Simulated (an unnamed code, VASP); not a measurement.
Two plane-wave programs on LaO2F2

```
La O F
1.0
     6.62836    0.00000    0.00000
     0.00000    6.62836    0.00000
     0.00000    0.00000    3.62695
La O F
2 4 4
Direct
  0.00000 0.00000 0.00000
  0.50000 0.50000 0.00000
  0.37478 0.87478 0.00000
  0.12522 0.37478 0.00000
  0.62522 0.12522 0.00000
  0.87478 0.62522 0.00000
  0.17314 0.67314 0.50000
  0.32686 0.17314 0.50000
  0.82686 0.32686 0.50000
  0.67314 0.82686 0.50000
```

Change from the starting cell: species swapped into the MgSc2Ga2 type (P4/mbm, No. 127).

Alike in both runs: task single point; functional PBE; k mesh 4 × 4 × 6; occupations gaussian, width 0.1 eV; no spin polarisation.

```csv
,VASP,unnamed code
version,VASP 6.6.1,unnamed code
potentials or method,"VASP PAW PBE potentials, release 64 (La, O, F)","scalar-relativistic, plane waves, PAW"
plane-wave cutoff (eV),520,420
valence electrons in the cell,74,74
```

|  | VASP | unnamed code | unnamed code less VASP |
| --- | --- | --- | --- |
| gap on the k mesh at the Fermi level (eV) | none | none | - |
| pressure (GPa) | -15.1 | -14.9 | +0.28 |
| traceless stress, the component that is largest in VASP (GPa) | 19.85 | 19.81 | -0.036 |
| rms of the force components (eV/Å) | 0.471 | 0.472 | +0.0005 |

Atom by atom the forces differ by 0.003 eV/Å (rms over components). A gap of «none» marks a metal or a gap that the smearing closes.

Spin-orbit coupling is off throughout.

Cost of the runs:

- unnamed code: 13 s of wall time on 1 thread of an AMD EPYC 7R43 (Zen 3), started by `dft run input.yaml --threads 1 --pin off --max-ram 2560MiB --backend cpu --events-out ev --progress --plain --runs-dir out`.

Each time is that of a single run on a shared host, so it is rough. A time includes anything else that the run computed. The unnamed code was a development build.
